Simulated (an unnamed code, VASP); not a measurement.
## Co in VASP and in the unnamed code

Contents of INCAR:

```
SYSTEM = Co
ALGO = Normal ; EDIFF = 1E-6
ENCUT = 520 ; GGA = PE
ISIF = 2 ; ISMEAR = 0
ISPIN = 2 ; LASPH = .True.
LCHARG = .False. ; LMAXMIX = 4
LORBIT = 11 ; LREAL = .False.
LWAVE = .False. ; MAGMOM = 1.88 1.88 1.88 1.88
NBANDS = 30 ; NELM = 150
PREC = Accurate ; SIGMA = 0.1
```

The input KPOINTS:

```
k-points
0
Gamma
  24 24 8
  0 0 0
```

Contents of POSCAR:

```
Co
1.0
    2.3420993148      0.0000000000      0.0000000000
   -1.1710496574      2.0283175048      0.0000000000
    0.0000000000      0.0000000000      7.6077184113
Co
4
Direct
    0.0000000000      0.0000000000      0.0000000000
    0.3333333333      0.6666666667      0.2500000000
    0.0000000000      0.0000000000      0.5000000000
    0.6666666667      0.3333333333      0.7500000000
```

Input for the unnamed code:

```yaml
crystal:
  lattice:
    - [2.3420993148, 0.0, 0.0]
    - [-1.1710496574, 2.0283175048, 0.0]
    - [0.0, 0.0, 7.6077184113]
  atoms:
    - { symbol: Co, position: [0.0, 0.0, 0.0], spin: 1.88 }
    - { symbol: Co, position: [0.3333333333, 0.6666666667, 0.25], spin: 1.88 }
    - { symbol: Co, position: [0.0, 0.0, 0.5], spin: 1.88 }
    - { symbol: Co, position: [0.6666666667, 0.3333333333, 0.75], spin: 1.88 }
basis:
  ecutwfc: 420
kpoints:
  mp_grid: { grid: [24, 24, 8] }
hamiltonian:
  xc: pbe
scf:
  occupations: { method: gaussian, width: 0.1 }
output:
  forces: true
  stress: true
  eigenvalues: true
  populations: true
magnetization:
  spin_polarized: true
```

Change from the starting cell: equal strain along all axes, cell held, atoms relaxed: -6.0 %.

Alike in both runs: task single point; functional PBE; k mesh 24 × 24 × 8; occupations gaussian, width 0.1 eV; collinear spin.

|  | VASP | unnamed code |
| --- | --- | --- |
| version | VASP 6.6.1 | unnamed code |
| potentials or method | VASP PAW PBE potentials, release 64 (Co) | scalar-relativistic, plane waves, PAW |
| plane-wave cutoff (eV) | 520 | 420 |
| valence electrons in the cell | 36 | 68 |

|  | VASP | unnamed code | unnamed code less VASP |
| --- | --- | --- | --- |
| gap on the k mesh at the Fermi level (eV) | none | none | - |
| pressure (GPa) | 60.0 | 61.9 | +1.88 |
| traceless stress, the component that is largest in VASP (GPa) | -0.88 | -0.85 | +0.027 |
| net moment per atom (μB) | 1.50 | 1.50 | +0.003 |
| size of the moment on the site where the two differ most (μB) | 1.49 | 1.57 | +0.071 |

Site moments also hang on the region over which each program counts them. A gap of «none» marks a metal or a gap that the smearing closes. Both programs put the cell under a high pressure, so it lies far from rest at this level. The functional is the same, so the differences come from potentials, cutoffs and numerics. VASP's potentials hold 36 valence electrons a cell and the unnamed code's 68, so a difference there can come from the potentials and not from the codes.

Noted on VASP's run: the cell as given lies far from equilibrium.

How long it took:

|  | VASP | unnamed code |
| --- | --- | --- |
| wall time | not given | 53 s |
| run on | 1 core | 1 thread |
| processor | virtual AMD Turin | Intel Xeon 6975P-C (Granite Rapids) |
| launch command | `mpirun -np 1 vasp_std > vasp.out` | `dft run input.yaml --threads 1 --pin off --max-ram 2560MiB --backend cpu --events-out ev --progress --plain --runs-dir out` |

Each time is that of a single run on a shared host, so it is rough. A run may also have computed things that aren't shown. The unnamed code was a development build.
